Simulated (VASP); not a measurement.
## SbP5: relaxation of cell and atoms with PBE

Crystal: SbP5.

```xyz
6
Lattice="5.9753 0.0000 0.0000 -2.9876 5.1748 0.0000 0.0000 0.0000 5.6168" Properties=species:S:1:pos:R:3 pbc="T T T"
Sb    0.0000    0.0000    0.0000
P     4.0519    0.0000    2.8084
P     0.9617    1.6657    2.8084
P    -2.0259    3.5090    2.8084
P     2.9876    1.7249    0.0000
P     0.0000    3.4498    0.0000
```

The cell was generated, and may not be a known phase.

| Item | Value |
| --- | --- |
| Program | VASP 6.6.1 |
| Task | relaxation of cell and atoms |
| Functional | PBE |
| Potentials or basis | VASP PAW PBE potentials, release 64 (Sb, P) |
| Cutoff | 600 eV |
| k mesh | 3 × 3 × 4 |
| Occupations | gaussian, width 0.1 eV |
| Spin | no spin polarisation |
| Dipole correction | no |
| Further INCAR settings | ALGO = Normal; EDIFF = 1e-07; IBRION = 2; EDIFFG = -0.04; NSW = 90; ISIF = 3 |

```yaml
Relaxed_volume: 19.07 Å³/atom
Relaxed_cell: a = 4.967 Å, b = 4.967 Å, c = 5.356 Å, α = 90.00°, β = 90.00°, γ = 120.00°
Space_group_after_relaxing_to_0.1_Å: P-62m (No. 189)
Energy_gained_by_relaxing: 1038.2 meV/atom
Ionic_steps: 21
Pressure_after_relaxing: 0.0 GPa
Largest_force_after_relaxing: 0.022 eV/Å
Band_gap_on_the_k_mesh: zero (bands 15 and 16 overlap by 1.75 eV)
```

Forces in eV/Å, atoms in the order of the input:
```
Sb   0.000  0.000  0.000
P   -0.022  0.000  0.000
P    0.011  0.019  0.000
P    0.011 -0.019  0.000
P    0.000  0.000  0.000
P    0.000  0.000  0.000
```

Stress tensor (GPa, compression positive):
```
-0.09  0.00  0.00
 0.00 -0.09  0.00
 0.00  0.00  0.05
```

The path:
| step | energy change (eV) | largest force (eV/Å) | pressure (GPa) | volume (Å³) |
| --- | --- | --- | --- | --- |
| 1 | 0.0000 | 0.5102 | -14.97 | 173.68 |
| 2 | -5.0000 | 0.5254 | -7.76 | 114.17 |
| 3 | -5.3375 | 0.3930 | -0.36 | 102.44 |
| 4 | -5.3376 | 0.3673 | 0.67 | 101.27 |
| 5 | -5.5515 | 0.5780 | 2.03 | 99.60 |
| 6 | -5.5626 | 0.6756 | 2.59 | 99.24 |
| 7 | -5.5721 | 0.8205 | 3.89 | 98.50 |
| 8 | -5.7822 | 1.0333 | 0.78 | 103.29 |
| 9 | -5.9313 | 1.2215 | -1.05 | 108.71 |
| 10 | -6.0514 | 0.5534 | -1.67 | 119.87 |
| 11 | -6.0550 | 0.9570 | -1.71 | 115.86 |
| 12 | -6.0828 | 1.0580 | 2.63 | 117.00 |
| 13 | -6.1364 | 0.0191 | 0.52 | 116.53 |
| 14 | -6.2069 | 0.0255 | -0.69 | 117.80 |
| 15 | -6.2126 | 0.0119 | -1.05 | 118.19 |
| 16 | -6.2128 | 0.0094 | -1.10 | 118.26 |
| 17 | -6.2220 | 0.2683 | 0.13 | 115.88 |
| 18 | -6.2220 | 0.2598 | 0.09 | 115.95 |
| 19 | -6.2285 | 0.0646 | -0.03 | 114.65 |
| 20 | -6.2286 | 0.0432 | -0.03 | 114.48 |
| 21 | -6.2290 | 0.0222 | -0.04 | 114.44 |

Final structure:
```cif
data_structure
_symmetry_space_group_name_H-M 'P 1'
_symmetry_Int_Tables_number 1
_cell_length_a 4.9671
_cell_length_b 4.9671
_cell_length_c 5.3562
_cell_angle_alpha 90.000
_cell_angle_beta 90.000
_cell_angle_gamma 120.000
_cell_volume 114.44
loop_
_atom_site_label
_atom_site_type_symbol
_atom_site_fract_x
_atom_site_fract_y
_atom_site_fract_z
_atom_site_occupancy
Sb1 Sb 0.00000 0.00000 0.00000 1
P1 P 0.74095 0.00000 0.50000 1
P2 P 0.25905 0.25905 0.50000 1
P3 P 0.00000 0.74095 0.50000 1
P4 P 0.66667 0.33333 0.00000 1
P5 P 0.33333 0.66667 0.00000 1
```

Levels at points of the mesh, in eV from the Fermi level:
```
           k point  band 13  band 14  band 15  band 16  band 17  band 18
(0.00, 0.00, 0.00)    -2.20    -2.20    -1.04    -0.36    -0.36     0.10
(0.00, 0.00, 0.50)    -3.54    -2.39    -2.09    -1.71     1.89     1.89
```

Wall time 11 min on 1 thread of Intel(R) Xeon(R) Platinum 8375C CPU @ 2.90GHz (Ice Lake), on a shared host, peak memory 0.36 GiB.

Caveat: the k points lie up to 0.49 Å⁻¹ apart in the final cell, too coarse for converged energies and pressures of a metal; the volume moved by over 15 % at a fixed basis, so the end points are rough; the highest band is partly filled, so the run has too few bands; spin-orbit coupling is left out, which moves the levels of the heavy elements.
